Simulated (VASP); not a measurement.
Wanted: the native input for a VASP 6.6.1 run.

```yaml
Task: single point
Functional: PBE
Potentials_or_basis: VASP PAW PBE potentials, release 64 (Cu)
Cutoff: 520 eV
k_mesh: 18 × 18 × 10
Occupations: gaussian, width 0.1 eV
Spin: no spin polarisation
Dipole_correction: no
Further_INCAR_settings: ALGO = Fast; EDIFF = 1e-06; NBANDS = 18
```

The structure of Cu lies in POSCAR:

```
Cu
1.0
    2.5679503869      0.0000002900      0.0000000000
   -1.2839754446      2.2239101257      0.0000000000
    0.0000000000      0.0000000000      4.1933937486
Cu
2
Direct
    0.0000000000      0.0000000000      0.0000000000
    0.3333333333      0.6666666667      0.5000000000
```

This isn't the form of Cu at room conditions, which is fcc.

One way to write it, as run:

INCAR

```
SYSTEM = Cu
ALGO = Fast ; EDIFF = 1E-6
ENCUT = 520 ; GGA = PE
ISIF = 2 ; ISMEAR = 0
LASPH = .TRUE. ; LCHARG = .FALSE.
LREAL = .FALSE. ; LWAVE = .FALSE.
NBANDS = 18 ; NELM = 60
PREC = Accurate ; SIGMA = 0.1
```

KPOINTS

```
k-points
0
G
  18 18 10
  0 0 0
```

Potentials or basis: VASP PAW PBE potentials, release 64 (Cu).

Command:

```sh
$ cat potpaw_PBE.64/Cu/POTCAR > POTCAR
$ mpirun -np 1 vasp_std > vasp.out
```

It gave:

```yaml
Pressure: 1.3 GPa
Band_gap_on_the_k_mesh: zero (bands 11 and 12 overlap by 5.95 eV)
```

It took 34 s on 1 thread of Intel(R) Xeon(R) 6975P-C (Granite Rapids), with other jobs on the host, peak memory 0.19 GiB.
